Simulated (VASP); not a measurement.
# WSe2 (P6_3/mmc) in VASP: a series of runs

Runs on WSe2. Level: PBEsol+U. Tasks: single point.

Program: VASP 6.6.1. These are calculated values, not measurements. Logs are shortened: lines on timing, memory, paths and dates and some standing lists are left out, and cuts for length are marked.

## Step 1: The cell of the first run

It takes space group P6_3/mmc (No. 194, hexagonal). Conventional cell: a = 3.290 Å, b = 3.290 Å, c = 12.970 Å, α = 90.00°, β = 90.00°, γ = 120.00°. W (site symmetry -6m2) has 6 Se at 2.53 Å and 6 W at 3.29 Å within 3.3 Å. Se (site symmetry 3m) has 3 W at 2.53 Å and 7 Se at 3.29 to 3.35 Å within 3.4 Å.

## Step 2: Single point, PBEsol+U, collinear spin

File INCAR:

```
SYSTEM = WSe2
ALGO = Normal
EDIFF = 1E-6
ENCUT = 520
GGA = PS
ISIF = 2
ISMEAR = -1
ISPIN = 2
LASPH = .TRUE.
LCHARG = .TRUE.
LDAU = .TRUE.
LDAUJ = 0 0
LDAUL = 2 -1
LDAUPRINT = 1
LDAUTYPE = 2
LDAUU = 6.2 0
LELF = .TRUE.
LMAXMIX = 4
LORBIT = 11
LREAL = .FALSE.
LVHAR = .TRUE.
LWAVE = .FALSE.
MAGMOM = 1 1 0 0 0 0
NBANDS = 39
NELM = 150
PREC = Accurate
SIGMA = 0.1
```

File KPOINTS:

```
k-points
0
G
  8 8 2
  0 0 0
```

File POSCAR:

```
WSe2
1.0
    3.2899984500      0.0000000000      0.0000000000
   -1.6449992300      2.8492222400      0.0000000000
    0.0000000000      0.0000000000     12.9700000000
W Se
2 4
Direct
    0.3333333300      0.6666666700      0.2500000000
    0.6666666700      0.3333333300      0.7500000000
    0.3333333300      0.6666666700      0.6210000000
    0.6666666700      0.3333333300      0.1210000000
    0.3333333300      0.6666666700      0.8790000000
    0.6666666700      0.3333333300      0.3790000000
```

Potentials or basis: VASP PAW PBE potentials, release 64 (W_sv, Se).

The run is started by

```
cat potpaw_PBE.64/W_sv/POTCAR potpaw_PBE.64/Se/POTCAR > POTCAR
mpirun -np 1 vasp_std > vasp.out
```

OUTCAR:

```text
SYSTEM = WSe2
   EDIFF = 1E-6
   ENCUT = 520
   GGA = PS
   ISIF = 2
   ISMEAR = -1
   ISPIN = 2
   LASPH = .TRUE.
   LORBIT = 11
   LREAL = .FALSE.
   NELM = 150
   PREC = Accurate

 ion  position               nearest neighbor table
   1  0.333  0.667  0.250-   4 2.53   6 2.53   4 2.53   6 2.53   4 2.53   6 2.53
   2  0.667  0.333  0.750-   3 2.53   5 2.53   3 2.53   5 2.53   3 2.53   5 2.53
   3  0.333  0.667  0.621-   2 2.53   2 2.53   2 2.53
   4  0.667  0.333  0.121-   1 2.53   1 2.53   1 2.53
   5  0.333  0.667  0.879-   2 2.53   2 2.53   2 2.53
   6  0.667  0.333  0.379-   1 2.53   1 2.53   1 2.53

  LATTYP: Found a hexagonal cell.
 ALAT       =     3.2899984500
 C/A-ratio  =     3.9422510974

  Lattice vectors:

 A1 = (   3.2899984500,   0.0000000000,   0.0000000000)
 A2 = (  -1.6449992300,   2.8492222400,   0.0000000000)
 A3 = (   0.0000000000,   0.0000000000,  12.9700000000)

Analysis of symmetry for initial positions (statically):
=====================================================================
 Subroutine PRICEL returns:
 Original cell was already a primitive cell.

 Routine SETGRP: Setting up the symmetry group for a
 hexagonal supercell.

 Subroutine GETGRP returns: Found 24 space group operations
 (whereof 12 operations were pure point group operations)
 out of a pool of 24 trial point group operations.

The static configuration has the point symmetry D_3d.
 The point group associated with its full space group is D_6h.

Analysis of symmetry for dynamics (positions and initial velocities):
=====================================================================
 Subroutine PRICEL returns:
 Original cell was already a primitive cell.

 Routine SETGRP: Setting up the symmetry group for a
 hexagonal supercell.

 Subroutine GETGRP returns: Found 24 space group operations
 (whereof 12 operations were pure point group operations)
 out of a pool of 24 trial point group operations.

The dynamic configuration has the point symmetry D_3d.
 The point group associated with its full space group is D_6h.

Analysis of structural, dynamic, and magnetic symmetry:
=====================================================================
 Subroutine PRICEL returns:
 Original cell was already a primitive cell.

 Routine SETGRP: Setting up the symmetry group for a
 hexagonal supercell.

 Subroutine GETGRP returns: Found 24 space group operations
 (whereof 12 operations were pure point group operations)
 out of a pool of 24 trial point group operations.

The overall configuration has the point symmetry D_3d.
 The point group associated with its full space group is D_6h.

 Subroutine INISYM returns: Found 24 space group operations
 (whereof 12 operations are pure point group operations),
 and found     1 'primitive' translations

----------------------------------------------------------------------------------------

                                     Primitive cell

  volume of cell :     121.5800

  direct lattice vectors                    reciprocal lattice vectors
     3.289998450  0.000000000  0.000000000     0.303951511  0.175486487  0.000000000
    -1.644999230  2.849222240  0.000000000     0.000000000  0.350972973  0.000000000
     0.000000000  0.000000000 12.970000000     0.000000000  0.000000000  0.077101002

  length of vectors
     3.289998450  3.289998456 12.970000000     0.350972974  0.350972973  0.077101002

  position of ions in fractional coordinates (direct lattice)
     0.333333330  0.666666670  0.250000000
     0.666666670  0.333333330  0.750000000
     0.333333330  0.666666670  0.621000000
[... 148 lines left out ...]
  o =  0.3205  v =  0.0000  0.0000  0.0000  0.0000  0.0000 -0.0615 -0.0000  0.0000 -0.0000 -0.9981      0.0000  0.0000  0.0000  0.0000  0.0000  0.0000  0.0000  0.0000  0.0000  0.0000
  o =  0.3205  v =  0.0000  0.0000  0.0000  0.0000  0.0000  0.9981 -0.0000 -0.0000 -0.0000 -0.0615      0.0000  0.0000  0.0000  0.0000  0.0000  0.0000  0.0000  0.0000  0.0000  0.0000
  o =  0.3537  v = -0.0000 -0.0000 -1.0000  0.0000 -0.0000  0.0000  0.0000  0.0000  0.0000  0.0000      0.0000  0.0000  0.0000  0.0000  0.0000  0.0000  0.0000  0.0000  0.0000  0.0000
  o =  0.3537  v =  0.0000  0.0000  0.0000  0.0000  0.0000 -0.0000 -0.0000 -1.0000 -0.0000 -0.0000      0.0000  0.0000  0.0000  0.0000  0.0000  0.0000  0.0000  0.0000  0.0000  0.0000

atom =   2  type =  1  l = 2

 onsite density matrix

spin component  1

  0.3205  0.0000  0.0000  0.0000 -0.0000
  0.0000  0.3166  0.0000 -0.0000 -0.0000
  0.0000  0.0000  0.3537 -0.0000  0.0000
  0.0000 -0.0000 -0.0000  0.3166 -0.0000
 -0.0000 -0.0000  0.0000 -0.0000  0.3205

spin component  2

  0.3205 -0.0000  0.0000 -0.0000 -0.0000
 -0.0000  0.3166 -0.0000 -0.0000  0.0000
  0.0000 -0.0000  0.3537  0.0000  0.0000
 -0.0000 -0.0000  0.0000  0.3166  0.0000
 -0.0000  0.0000  0.0000  0.0000  0.3205

 occupancies and eigenvectors

  o =  0.3166  v =  0.0000 -0.4394 -0.0000 -0.8983 -0.0000  0.0000  0.0000  0.0000  0.0000  0.0000      0.0000  0.0000  0.0000  0.0000  0.0000  0.0000  0.0000  0.0000  0.0000  0.0000
  o =  0.3166  v = -0.0000  0.8983  0.0000 -0.4394  0.0000  0.0000  0.0000  0.0000  0.0000  0.0000      0.0000  0.0000  0.0000  0.0000  0.0000  0.0000  0.0000  0.0000  0.0000  0.0000
  o =  0.3166  v =  0.0000  0.0000  0.0000  0.0000  0.0000 -0.0000 -0.4394  0.0000 -0.8983 -0.0000      0.0000  0.0000  0.0000  0.0000  0.0000  0.0000  0.0000  0.0000  0.0000  0.0000
  o =  0.3166  v =  0.0000  0.0000  0.0000  0.0000  0.0000 -0.0000 -0.8983  0.0000  0.4394 -0.0000      0.0000  0.0000  0.0000  0.0000  0.0000  0.0000  0.0000  0.0000  0.0000  0.0000
  o =  0.3205  v = -0.5738  0.0000  0.0000  0.0000 -0.8190  0.0000  0.0000  0.0000  0.0000  0.0000      0.0000  0.0000  0.0000  0.0000  0.0000  0.0000  0.0000  0.0000  0.0000  0.0000
  o =  0.3205  v =  0.8190  0.0000 -0.0000  0.0000 -0.5738  0.0000  0.0000  0.0000  0.0000  0.0000      0.0000  0.0000  0.0000  0.0000  0.0000  0.0000  0.0000  0.0000  0.0000  0.0000
  o =  0.3205  v =  0.0000  0.0000  0.0000  0.0000  0.0000 -0.5895  0.0000  0.0000 -0.0000 -0.8078      0.0000  0.0000  0.0000  0.0000  0.0000  0.0000  0.0000  0.0000  0.0000  0.0000
  o =  0.3205  v =  0.0000  0.0000  0.0000  0.0000  0.0000  0.8078  0.0000 -0.0000 -0.0000 -0.5895      0.0000  0.0000  0.0000  0.0000  0.0000  0.0000  0.0000  0.0000  0.0000  0.0000
  o =  0.3537  v = -0.0000  0.0000 -1.0000  0.0000 -0.0000  0.0000  0.0000  0.0000  0.0000  0.0000      0.0000  0.0000  0.0000  0.0000  0.0000  0.0000  0.0000  0.0000  0.0000  0.0000
  o =  0.3537  v =  0.0000  0.0000  0.0000  0.0000  0.0000 -0.0000 -0.0000 -1.0000 -0.0000 -0.0000      0.0000  0.0000  0.0000  0.0000  0.0000  0.0000  0.0000  0.0000  0.0000  0.0000

 number of electron      51.9999991 magnetization       0.0002339

 Free energy of the ion-electron system (eV)
  ---------------------------------------------------
  ext. energy  EPLUGINS =         0.00000000
  ---------------------------------------------------
  free energy    TOTEN  =       -32.73033278 eV

  energy without entropy =      -32.72980692  energy(sigma->0) =      -32.73006985

 E-fermi :   6.7857     XC(G=0): -10.9205

 val. band max:        6.3489470914   @ k =   0.0000   0.0000   0.0000
 cond. band min:       7.4365265726   @ k =   0.2500   0.1250   0.0000
 fundamental gap:      1.0875794813
 Fermi energy:         6.7856579856

 spin component 1

 k-point     1 :       0.0000    0.0000    0.0000
  band No.  band energies     occupation
      1     -68.9600      1.00000
      2     -68.9600      1.00000
      3     -33.1247      1.00000
      4     -33.1247      1.00000
      5     -33.0361      1.00000
      6     -33.0361      1.00000
[... 809 lines left out ...]
     37      12.9427      0.00000
     38      12.9427      0.00000
 Fermi energy:         6.7856579856

 spin component 2

 k-point     1 :       0.0000    0.0000    0.0000
  band No.  band energies     occupation
      1     -68.9599      1.00000
      2     -68.9599      1.00000
      3     -33.1247      1.00000
      4     -33.1247      1.00000
      5     -33.0360      1.00000
      6     -33.0360      1.00000
[... 809 lines left out ...]
     37      12.9428      0.00000
     38      12.9428      0.00000
 [bands above 38 left out]

------------------------ aborting loop because EDIFF is reached ----------------------------------------

  FORCE on cell =-STRESS in cart. coord.  units (eV):
  Direction    XX          YY          ZZ          XY          YZ          ZX
  --------------------------------------------------------------------------------------
  -------------------------------------------------------------------------------------
  Total        2.1652705      2.1652705      3.7480823     -0.0000000      0.0000000     -0.0000000
  in kB       28.5338749     28.5338750     49.3921242     -0.0000001      0.0000000     -0.0000000
  external PRESSURE =      35.4866247 kB  Pullay stress =       0.0000000 kB

 VOLUME and BASIS-vectors are now :
 -----------------------------------------------------------------------------
  energy-cutoff  :      520.00
  volume of cell :      121.58
      direct lattice vectors                 reciprocal lattice vectors
     3.289998450  0.000000000  0.000000000     0.303951511  0.175486487  0.000000000
    -1.644999230  2.849222240  0.000000000     0.000000000  0.350972973  0.000000000
     0.000000000  0.000000000 12.970000000     0.000000000  0.000000000  0.077101002

 POSITION                                       TOTAL-FORCE (eV/Angst)
 -----------------------------------------------------------------------------------
     -0.00000      1.89948      3.24250        -0.000000      0.000000      0.000000
      1.64500      0.94974      9.72750         0.000000     -0.000000      0.000000
     -0.00000      1.89948      8.05437        -0.000000      0.000000     -0.479968
      1.64500      0.94974      1.56937         0.000000      0.000000     -0.479968
     -0.00000      1.89948     11.40063        -0.000000     -0.000000      0.479968
      1.64500      0.94974      4.91563         0.000000     -0.000000      0.479968
 -----------------------------------------------------------------------------------
    total drift:                               -0.000009      0.000005     -0.000000

  FREE ENERGIE OF THE ION-ELECTRON SYSTEM (eV)
  ---------------------------------------------------
  free  energy   TOTEN  =       -32.7303327810 eV

  energy  without entropy=      -32.7298069196  energy(sigma->0) =      -32.73006985

 total charge

# of ion       s       p       d       tot
------------------------------------------
    1        2.335   6.302   3.206  11.843
    2        2.335   6.302   3.206  11.843
    3        1.476   2.366   0.073   3.915
    4        1.476   2.366   0.073   3.915
    5        1.476   2.366   0.073   3.915
    6        1.476   2.366   0.073   3.915
--------------------------------------------------
tot         10.574  22.068   6.706  39.348

 magnetization (x)

# of ion       s       p       d       tot
------------------------------------------
    1        0.000   0.000  -0.000  -0.000
    2        0.000   0.000  -0.000  -0.000
    3       -0.000   0.000   0.000   0.000
    4       -0.000   0.000   0.000   0.000
    5       -0.000   0.000   0.000   0.000
    6       -0.000   0.000   0.000   0.000
--------------------------------------------------
tot         -0.000   0.000  -0.000  -0.000
```

It took 3.6 min on 1 thread of Intel Xeon 8259CL, shared host; peak memory 0.35 GiB.

Results:

| Item | Value |
| --- | --- |
| Free energy | -32.7303 eV |
| Pressure | 3.5 GPa |
| Largest force | 0.480 eV/Å |
| Band gap on the k mesh | 1.09 eV (least direct gap 1.82 eV) |
| Net moment | 0.00 μB per cell |
| Valence electrons inside the program's atomic spheres | W 11.84; Se 3.92 |

Forces on the atoms (eV/Å):
```
W    0.000  0.000  0.000
W    0.000  0.000  0.000
Se   0.000  0.000 -0.480
Se   0.000  0.000 -0.480
Se   0.000  0.000  0.480
Se   0.000  0.000  0.480
```

Stress tensor (GPa, compression positive):
```
2.85 0.00 0.00
0.00 2.85 0.00
0.00 0.00 4.94
```

Eigenvalues of the final occupation matrices:
```
    site  spin  trace               eigenvalues
site 1 d     1   1.63  0.32 0.32 0.32 0.32 0.35
site 1 d     2   1.63  0.32 0.32 0.32 0.32 0.35
site 2 d     1   1.63  0.32 0.32 0.32 0.32 0.35
site 2 d     2   1.63  0.32 0.32 0.32 0.32 0.35
```

Caveat: the cell stands under pressure; the PAW data sets were made with another functional, which shifts forces and pressure a little; spin-orbit coupling is left out, which moves the levels of the heavy elements; this functional lacks dispersion, which binds layers or chains, so the pressure and a relaxed spacing across them are unreliable. A k mesh can miss the band edges.

## Step 3: Single point, PBEsol+U, collinear spin, zero start

File INCAR:

```
PREC     = Accurate       # precision mode
ENCUT    = 520            # plane-wave cutoff, eV
EDIFF    = 1E-6           # SCF threshold, eV
ISMEAR   = -1             # smearing method
SIGMA    = 0.1            # smearing width, eV
LREAL    = False          # projectors in reciprocal space
LASPH    = True           # aspherical terms in the spheres
NELM     = 150            # most SCF steps
ALGO     = Normal         # electronic algorithm
ISIF     = 2              # what is computed and relaxed
LWAVE    = False          # write WAVECAR
LCHARG   = True           # write CHGCAR
ISPIN    = 2              # spin polarisation
MAGMOM   = 0 0 0 0 0 0    # initial moments
LORBIT   = 11             # projections on sites
NUPDOWN  = 0.0            # fixed moment
LMAXMIX  = 4              # l up to which the mixer works
LDAU     = True           # DFT+U
LDAUTYPE = 2            
LDAUL    = 2 -1           # shell
LDAUU    = 6.2 0          # U, eV
LDAUJ    = 0 0          
LDAUPRINT= 1            
GGA      = PS             # functional
LELF     = True           # ELF
LVHAR    = True         
NBANDS   = 39             # bands
```

File KPOINTS:

```
regular mesh
0
Gamma
  8 8 2
```

POSCAR is that of step 2.

Potentials or basis: VASP PAW PBE potentials, release 64 (W_sv, Se).

The run is started by

```
cat potpaw_PBE.64/W_sv/POTCAR potpaw_PBE.64/Se/POTCAR > POTCAR
mpirun -np 1 vasp_std > vasp.out
```

Run time: 3.3 min. Hardware: 1 thread of Intel Xeon 8259CL, shared host; peak memory 0.35 GiB.

Results (log left out):

| Property | Result |
| --- | --- |
| Free energy | -32.7303 eV |
| Pressure | 3.5 GPa |
| Largest force | 0.480 eV/Å |
| Net moment | 0.00 μB per cell |
| Valence electrons inside the program's atomic spheres | W 11.84; Se 3.92 |

Forces on the atoms (eV/Å):
```
W    0.000  0.000  0.000
W    0.000  0.000  0.000
Se   0.000  0.000 -0.480
Se   0.000  0.000 -0.480
Se   0.000  0.000  0.480
Se   0.000  0.000  0.480
```

Stress tensor (GPa, compression positive):
```
2.85 0.00 0.00
0.00 2.85 0.00
0.00 0.00 4.93
```

Eigenvalues of the final occupation matrices:
| site | spin | trace | eigenvalues |
| --- | --- | --- | --- |
| site 1 d | 1 | 1.63 | 0.32 0.32 0.32 0.32 0.35 |
| site 1 d | 2 | 1.63 | 0.32 0.32 0.32 0.32 0.35 |
| site 2 d | 1 | 1.63 | 0.32 0.32 0.32 0.32 0.35 |
| site 2 d | 2 | 1.63 | 0.32 0.32 0.32 0.32 0.35 |

Caveat: the cell stands under pressure; the PAW data sets were made with another functional, which shifts forces and pressure a little; spin-orbit coupling is left out, which moves the levels of the heavy elements; this functional lacks dispersion, which binds layers or chains, so the pressure and a relaxed spacing across them are unreliable; the total moment is fixed, so each spin has its own Fermi level.

## Step 4: Single point, PBEsol+U, collinear spin

File INCAR:

```
  PREC = Accurate
  ENCUT = 520
  EDIFF = 1E-6
  ISMEAR = -1
  SIGMA = 0.1
  LREAL = False
  LASPH = True
  NELM = 150
  ALGO = Normal
  ISIF = 2
  LWAVE = False
  LCHARG = True
  ISPIN = 2
  MAGMOM = 2 2 0 0 0 0
  LORBIT = 11
  NUPDOWN = 4.0
  LMAXMIX = 4
  LDAU = True
  LDAUTYPE = 2
  LDAUL = 2 -1
  LDAUU = 6.2 0
  LDAUJ = 0 0
  LDAUPRINT = 1
  GGA = PS
  LELF = True
  LVHAR = True
  NBANDS = 39
```

KPOINTS is that of step 3.

POSCAR is that of step 3.

The run is started by

```
cat potpaw_PBE.64/W_sv/POTCAR potpaw_PBE.64/Se/POTCAR > POTCAR
mpirun -np 1 vasp_std > vasp.out
```

Wall time 3.5 min (1 thread of Intel Xeon 8259CL, shared host); peak memory 0.35 GiB.

Results (log left out):

* Free energy: -30.1367 eV
* Pressure: 16.3 GPa
* Largest force: 1.089 eV/Å
* Net moment: 4.00 μB per cell
* Site moments: W +1.77; Se -0.06 μB
* Valence electrons inside the program's atomic spheres: W 11.96; Se 3.93

Forces on the atoms (eV/Å):
```
W    0.000  0.000  0.000
W    0.000  0.000  0.000
Se   0.000  0.000 -1.089
Se   0.000  0.000 -1.089
Se   0.000  0.000  1.089
Se   0.000  0.000  1.089
```

Stress tensor (GPa, compression positive):
```
19.09  0.00  0.00
 0.00 19.09  0.00
 0.00  0.00 10.73
```

Eigenvalues of the final occupation matrices:
```
    site  spin  trace               eigenvalues
site 1 d     1   2.56  0.34 0.34 0.56 0.56 0.75
site 1 d     2   0.83  0.06 0.12 0.12 0.26 0.26
site 2 d     1   2.56  0.34 0.34 0.56 0.56 0.75
site 2 d     2   0.83  0.06 0.12 0.12 0.26 0.26
```

Caveat: the stress differs along the axes, from 11 to 19 GPa; the PAW data sets were made with another functional, which shifts forces and pressure a little; spin-orbit coupling is left out, which moves the levels of the heavy elements; this functional lacks dispersion, which binds layers or chains, so the pressure and a relaxed spacing across them are unreliable; the total moment is fixed, so each spin has its own Fermi level and the state may be an excited one.

## Step 5: The runs side by side

| spin | fixed moment (μB) | pressure (GPa) | moment (μB) | largest force (eV/Å) |
| --- | --- | --- | --- | --- |
| collinear | - | 3.5 | 0.00 | 0.48 |
| collinear, zero start | 0.0 | 3.5 | 0.00 | 0.48 |
| collinear | 4.0 | 16.3 | 4.00 | 1.09 |

Alike in all rows: task single point; level PBEsol+U; potentials or basis VASP PAW PBE potentials, release 64 (W_sv, Se); W d U = 6.2 eV; cell as given; k mesh 8 × 8 × 2; cutoff (eV) 520; smearing fermi-dirac 0.1 eV.

Caveats: the PAW data sets were made with another functional, which shifts forces and pressure a little; spin-orbit coupling is left out, which moves the levels of the heavy elements; this functional lacks dispersion, which binds layers or chains, so the pressure and a relaxed spacing across them are unreliable; the cell stands under pressure (at least some runs); the total moment is fixed, so each spin has its own Fermi level (at least some runs); the stress differs along the axes, from 11 to 19 GPa (at least some runs); the total moment is fixed, so each spin has its own Fermi level and the state may be an excited one (at least some runs).

Total energies depend on the potentials used, so only differences within one code and one set of settings carry meaning.
